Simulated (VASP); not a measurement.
# LiNbO3 (R-3c) in VASP: notebook

Runs on LiNbO3. Level: LDA. Tasks: single point.

Everything below comes from runs of VASP 6.6.1. Logs are shortened: lines on timing, memory, paths and dates and some standing lists are left out, and cuts for length are marked.

### Step 1. The cell of the first run

It takes space group R-3c (No. 167, trigonal). Conventional cell: a = 5.125 Å, b = 5.125 Å, c = 13.556 Å, α = 90.00°, β = 90.00°, γ = 120.00°. Within 2.5 Å of Li (site symmetry 32) lie 3 O at 1.87 Å. Within 2.6 Å of Nb (site symmetry -3) lie 6 O at 1.98 Å. O (site symmetry 2) has 1 Li at 1.87 Å and 2 Nb at 1.98 Å within 2.5 Å.

### Step 2. Single point, LDA

Contents of INCAR:

```
PREC = Accurate
ENCUT = 750
EDIFF = 1E-6
ISMEAR = 0
SIGMA = 0.05
LREAL = F
LASPH = T
NELM = 120
ALGO = Normal
ISIF = 2
LWAVE = F
LCHARG = T
LELF = T
LVHAR = T
NBANDS = 45
GGA_COMPAT = F
```

Contents of KPOINTS:

```
regular mesh
0
Gamma
  6 6 6
```

Contents of POSCAR:

```
LiNbO3
1.0
    2.5622591716      1.4793210225      4.5187739587
   -2.5622591716      1.4793210225      4.5187739587
    0.0000000000     -2.9586420449      4.5187739587
Li Nb O
2 2 6
Direct
    0.2500000000      0.2500000000      0.2500000000
    0.7500000000      0.7500000000      0.7500000000
    0.0000000000      0.0000000000      0.0000000000
    0.5000000000      0.5000000000      0.5000000000
    0.1156609531      0.3843390469      0.7500000000
    0.7500000000      0.1156609531      0.3843390469
    0.3843390469      0.7500000000      0.1156609531
    0.8843390469      0.6156609531      0.2500000000
    0.2500000000      0.8843390469      0.6156609531
    0.6156609531      0.2500000000      0.8843390469
```

Potentials or basis: VASP PAW LDA potentials, release 64 (Li_sv, Nb_sv, O).

Run with:

```
$ cat potpaw_LDA.64/Li_sv/POTCAR potpaw_LDA.64/Nb_sv/POTCAR potpaw_LDA.64/O/POTCAR > POTCAR
$ mpirun -np 1 vasp_std > vasp.out
```

OUTCAR:

```text
PREC = Accurate
   ENCUT = 750
   EDIFF = 1E-6
   ISMEAR = 0
   LREAL = F
   LASPH = T
   NELM = 120
   ISIF = 2

 ion  position               nearest neighbor table
   1  0.250  0.250  0.250-   8 1.87   9 1.87  10 1.87
   2  0.750  0.750  0.750-   5 1.87   6 1.87   7 1.87
   3  0.000  0.000  0.000-   7 1.98  10 1.98   9 1.98   6 1.98   5 1.98   8 1.98
   4  0.500  0.500  0.500-   6 1.98   9 1.98   7 1.98  10 1.98   5 1.98   8 1.98
   5  0.116  0.384  0.750-   2 1.87   3 1.98   4 1.98
   6  0.750  0.116  0.384-   2 1.87   4 1.98   3 1.98
   7  0.384  0.750  0.116-   2 1.87   3 1.98   4 1.98
   8  0.884  0.616  0.250-   1 1.87   3 1.98   4 1.98
   9  0.250  0.884  0.616-   1 1.87   4 1.98   3 1.98
  10  0.616  0.250  0.884-   1 1.87   3 1.98   4 1.98

  LATTYP: Found a trigonal (rhomboedric) cell.
 ALAT       =     5.4011925387
 COS(alpha) =     0.5499126673

  Lattice vectors:

 A1 = (   2.5622591716,   1.4793210225,   4.5187739587)
 A2 = (  -2.5622591716,   1.4793210225,   4.5187739587)
 A3 = (   0.0000000000,  -2.9586420449,   4.5187739587)

Analysis of symmetry for initial positions (statically):
=====================================================================
 Subroutine PRICEL returns:
 Original cell was already a primitive cell.

 Routine SETGRP: Setting up the symmetry group for a
 trigonal (rhombohedral) supercell.

 Subroutine GETGRP returns: Found 12 space group operations
 (whereof  6 operations were pure point group operations)
 out of a pool of 12 trial point group operations.

The static configuration has the point symmetry S_6 .
 The point group associated with its full space group is D_3d.

Analysis of symmetry for dynamics (positions and initial velocities):
=====================================================================
 Subroutine PRICEL returns:
 Original cell was already a primitive cell.

 Routine SETGRP: Setting up the symmetry group for a
 trigonal (rhombohedral) supercell.

 Subroutine GETGRP returns: Found 12 space group operations
 (whereof  6 operations were pure point group operations)
 out of a pool of 12 trial point group operations.

The dynamic configuration has the point symmetry S_6 .
 The point group associated with its full space group is D_3d.

 Subroutine INISYM returns: Found 12 space group operations
 (whereof  6 operations are pure point group operations),
 and found     1 'primitive' translations

----------------------------------------------------------------------------------------

                                     Primitive cell

  volume of cell :     102.7679

  direct lattice vectors                    reciprocal lattice vectors
     2.562259172  1.479321022  4.518773959     0.195140291  0.112664299  0.073766322
    -2.562259172  1.479321022  4.518773959    -0.195140291  0.112664299  0.073766322
     0.000000000 -2.958642045  4.518773959     0.000000000 -0.225328599  0.073766322

  length of vectors
     5.401192539  5.401192539  5.401192539     0.237095862  0.237095862  0.237095862

  position of ions in fractional coordinates (direct lattice)
     0.250000000  0.250000000  0.250000000
     0.750000000  0.750000000  0.750000000
     0.000000000  0.000000000  0.000000000
     0.500000000  0.500000000  0.500000000
     0.115660953  0.384339047  0.750000000
     0.750000000  0.115660953  0.384339047
     0.384339047  0.750000000  0.115660953
     0.884339047  0.615660953  0.250000000
     0.250000000  0.884339047  0.615660953
     0.615660953  0.250000000  0.884339047

  ion indices of the primitive-cell ions
   primitive index   ion index
                 1           1
                 2           2
                 3           3
                 4           4
                 5           5
                 6           6
                 7           7
                 8           8
                 9           9
                10          10

----------------------------------------------------------------------------------------

 KPOINTS: regular mesh

Automatic generation of k-mesh.
 Grid dimensions read from file:
 generate k-points for:    6    6    6

 Generating k-lattice:

  Cartesian coordinates                     Fractional coordinates (reciprocal lattice)
     0.032523382  0.018777383  0.012294387     0.166666667  0.000000000 -0.000000000
    -0.032523382  0.018777383  0.012294387     0.000000000  0.166666667 -0.000000000
     0.000000000 -0.037554766  0.012294387    -0.000000000 -0.000000000  0.166666667

  Length of vectors
     0.039515977  0.039515977  0.039515977

  Shift w.r.t. Gamma in fractional coordinates (k-lattice)
     0.000000000  0.000000000  0.000000000

 Subroutine IBZKPT returns following result:
 ===========================================

 Found     32 irreducible k-points:

 Following reciprocal coordinates:
            Coordinates               Weight
  0.000000  0.000000  0.000000      1.000000
  0.166667  0.000000  0.000000      6.000000
  0.333333  0.000000  0.000000      6.000000
  0.500000  0.000000  0.000000      3.000000
  0.166667  0.166667  0.000000      6.000000
  0.333333  0.166667  0.000000     12.000000
[... 16 lines left out ...]
  0.500000  0.500000  0.166667      6.000000
 -0.333333  0.500000  0.166667     12.000000
 [... further k-points ...]
   k-points           NKPTS =     32   k-points in BZ     NKDIM =     32   number of bands    NBANDS=     45
   number of dos      NEDOS =    301   number of ions     NIONS =     10
   total plane-waves  NPLWV = 110592
   dimension x,y,z NGX =    48 NGY =   48 NGZ =   48
   dimension x,y,z NGXF=    96 NGYF=   96 NGZF=   96
   ions per type =               2   2   6
   NGX,Y,Z   is equivalent  to a cutoff of  14.77, 14.77, 14.77 a.u.
   NGXF,Y,Z  is equivalent  to a cutoff of  29.55, 29.55, 29.55 a.u.
 SYSTEM =  unknown system
   PREC   = accura    normal or accurate (medium, high low for compatibility)
   ISTART =      0    job   : 0-new  1-cont  2-samecut
   ICHARG =      2    charge: 1-file 2-atom 10-const
   ISPIN  =      1    spin polarized calculation?
   LNONCOLLINEAR =      F non collinear calculations
   LSORBIT =      F    spin-orbit coupling
   LASPH  =      T    aspherical Exc in radial PAW
   ENCUT  =  750.0 eV  55.12 Ry    7.42 a.u.  12.06 12.06 12.06*2*pi/ulx,y,z
   NELM   =    120;   NELMIN=  2; NELMDL= -5     # of ELM steps
   EDIFF  = 0.1E-05   stopping-criterion for ELM
   LREAL  =      F    real-space projection
   EDIFFG = 0.1E-04   stopping-criterion for IOM
   NSW    =      0    number of steps for IOM
   IBRION =     -1    ionic relax: 0-MD 1-quasi-New 2-CG
   NFREE  =      0    steps in history (QN), initial steepest desc. (CG)
   ISIF   =      2    stress and relaxation
   ISYM   =      2    0-nonsym 1-usesym 2-fastsym
   POTIM  = 0.5000    time-step for ionic-motion
   TEBEG  =    0.0;   TEEND  =   0.0 temperature during run
   PSTRESS=    0.0 pullay stress
   NELECT =      68.0000    total number of electrons
   NUPDOWN=      -1.0000    fix difference up-down
   EMIN   =  10.00;   EMAX   =-10.00  energy-range for DOS
   EFERMI =   0.00;   METHOD = LEGACY
   ISMEAR =     0;   SIGMA  =   0.05  broadening in eV -4-tet -1-fermi 0-gaus
   EFERMI_NEDOS =   21; number of points for ismear=-14 and -15
   IALGO  =     38    algorithm
   IMIX   =      4    mixing-type and parameters
     AMIX     =   0.40;   BMIX     =  1.00
     AMIX_MAG =   1.60;   BMIX_MAG =  1.00
  volume/ion in A,a.u.               =      10.28        69.35
  Fermi-wavevector in a.u.,A,eV,Ry     =   1.426566  2.695820 27.689107  2.035092
  Thomas-Fermi vector in A             =   2.546830
   LORBIT       =      0    0 simple, 1 ext, 2 COOP (PROOUT), +10 PAW based schemes
   GGA     = CA    functional components
   LHFCALC =     F    Hartree Fock is set to
   AEXX    =    0.0000 exact exchange contribution
   IVDW    =     0    specifies the selected vdW correction
   LEPSILON=     F    determine dielectric tensor
   LRPA    =     F    only Hartree local field effects (RPA)
 non-spin polarized calculation
 Gauss-broadening in eV      SIGMA  =   0.05
  energy-cutoff  :      750.00
  volume of cell :      102.77
 maximum number of plane-waves:      4821
   NGX = 25   NGY = 25   NGZ = 25

 number of electron      68.0000009 magnetization

 Free energy of the ion-electron system (eV)
  ---------------------------------------------------
  ext. energy  EPLUGINS =         0.00000000
  ---------------------------------------------------
  free energy    TOTEN  =       -87.32412246 eV

  energy without entropy =      -87.32412246  energy(sigma->0) =      -87.32412246

 E-fermi :   4.0414     XC(G=0): -11.5253

 val. band max:        3.7943337643   @ k =   0.0000   0.0000   0.0000
 cond. band min:       6.3172475991   @ k =   0.5000   0.5000   0.0000
 fundamental gap:      2.5229138347
 Fermi energy:         4.0413941800

 k-point     1 :       0.0000    0.0000    0.0000
  band No.  band energies     occupation
      1     -50.3229      2.00000
      2     -50.3044      2.00000
      3     -37.5348      2.00000
      4     -37.5316      2.00000
      5     -26.7598      2.00000
      6     -26.7598      2.00000
[... 37 lines left out ...]
     44      14.5137      0.00000
     45      14.8165      0.00000

 k-point     2 :       0.1667    0.0000    0.0000
  band No.  band energies     occupation
      1     -50.3216      2.00000
      2     -50.3056      2.00000
      3     -37.5347      2.00000
      4     -37.5318      2.00000
      5     -26.7490      2.00000
      6     -26.7482      2.00000
[... 37 lines left out ...]
     44      14.2569      0.00000
     45      14.3432      0.00000

 k-point     3 :       0.3333    0.0000    0.0000
  band No.  band energies     occupation
      1     -50.3182      2.00000
      2     -50.3090      2.00000
      3     -37.5341      2.00000
      4     -37.5324      2.00000
      5     -26.7183      2.00000
      6     -26.7161      2.00000
[... 37 lines left out ...]
     44      13.5288      0.00000
     45      13.7889      0.00000

 k-point     4 :       0.5000    0.0000    0.0000
  band No.  band energies     occupation
      1     -50.3136      2.00000
      2     -50.3136      2.00000
      3     -37.5333      2.00000
      4     -37.5333      2.00000
      5     -26.6741      2.00000
      6     -26.6741      2.00000
[... 901 lines left out ...]
     44      13.5556      0.00000
     45      13.9031      0.00000

 k-point    23 :       0.5000    0.5000    0.1667
  band No.  band energies     occupation
      1     -50.3162      2.00000
      2     -50.3109      2.00000
      3     -37.5338      2.00000
      4     -37.5328      2.00000
      5     -26.7626      2.00000
      6     -26.7585      2.00000
[... 37 lines left out ...]
     44      13.6343      0.00000
     45      13.8592      0.00000

 k-point    24 :      -0.3333    0.5000    0.1667
  band No.  band energies     occupation
      1     -50.3151      2.00000
      2     -50.3120      2.00000
      3     -37.5337      2.00000
      4     -37.5330      2.00000
      5     -26.7747      2.00000
      6     -26.7694      2.00000
[... 37 lines left out ...]
     44      13.6515      0.00000
     45      13.9719      0.00000

 [... further k-points ...]
[... 5 lines left out ...]
  --------------------------------------------------------------------------------------
  -------------------------------------------------------------------------------------
  Total       -2.6486149     -2.6486149     -2.1124341     -0.0000000     -0.0000000     -0.0000000
  in kB      -41.2925832    -41.2925832    -32.9333877     -0.0000000     -0.0000000     -0.0000000
  external PRESSURE =     -38.5061847 kB  Pullay stress =       0.0000000 kB

 VOLUME and BASIS-vectors are now :
 -----------------------------------------------------------------------------
  energy-cutoff  :      750.00
  volume of cell :      102.77
      direct lattice vectors                 reciprocal lattice vectors
     2.562259172  1.479321022  4.518773959     0.195140291  0.112664299  0.073766322
    -2.562259172  1.479321022  4.518773959    -0.195140291  0.112664299  0.073766322
     0.000000000 -2.958642045  4.518773959     0.000000000 -0.225328599  0.073766322

 POSITION                                       TOTAL-FORCE (eV/Angst)
 -----------------------------------------------------------------------------------
      0.00000      0.00000      3.38908         0.000000      0.000000     -0.000000
      0.00000      0.00000     10.16724         0.000000      0.000000     -0.000000
      0.00000      0.00000      0.00000         0.000000      0.000000     -0.000000
      0.00000      0.00000      6.77816         0.000000      0.000000     -0.000000
     -0.68842     -1.47932      5.64847         0.510520     -0.000000     -0.000000
      1.62534      0.14347      5.64847        -0.255260      0.442124     -0.000000
     -0.93692      1.33585      5.64847        -0.255260     -0.442124     -0.000000
      0.68842      1.47932      7.90785        -0.510520     -0.000000      0.000000
     -1.62534     -0.14347      7.90785         0.255260     -0.442124     -0.000000
      0.93692     -1.33585      7.90785         0.255260      0.442124     -0.000000
 -----------------------------------------------------------------------------------
    total drift:                               -0.000000     -0.000000     -0.000000

  FREE ENERGIE OF THE ION-ELECTRON SYSTEM (eV)
  ---------------------------------------------------
  free  energy   TOTEN  =       -87.3241224637 eV

  energy  without entropy=      -87.3241224637  energy(sigma->0) =      -87.32412246
```

Wall time 9.1 min (1 thread of Oxide Virtual Turin-like, shared host); peak memory 0.35 GiB.

Results:

* Free energy: -87.3241 eV
* Pressure: -3.9 GPa
* Largest force: 0.511 eV/Å
* Band gap on the k mesh: 2.52 eV (least direct gap 2.59 eV)

Forces in eV/Å, atoms in the order of the input:
```
Li   0.000  0.000  0.000
Li   0.000  0.000  0.000
Nb   0.000  0.000  0.000
Nb   0.000  0.000  0.000
O    0.511  0.000  0.000
O   -0.255  0.442  0.000
O   -0.255 -0.442  0.000
O   -0.511  0.000  0.000
O    0.255 -0.442  0.000
O    0.255  0.442  0.000
```

Stress tensor (GPa, compression positive):
```
-4.13  0.00  0.00
 0.00 -4.13  0.00
 0.00  0.00 -3.29
```

Caveat: the cell stands under tension.

[end of part 1 of 2]
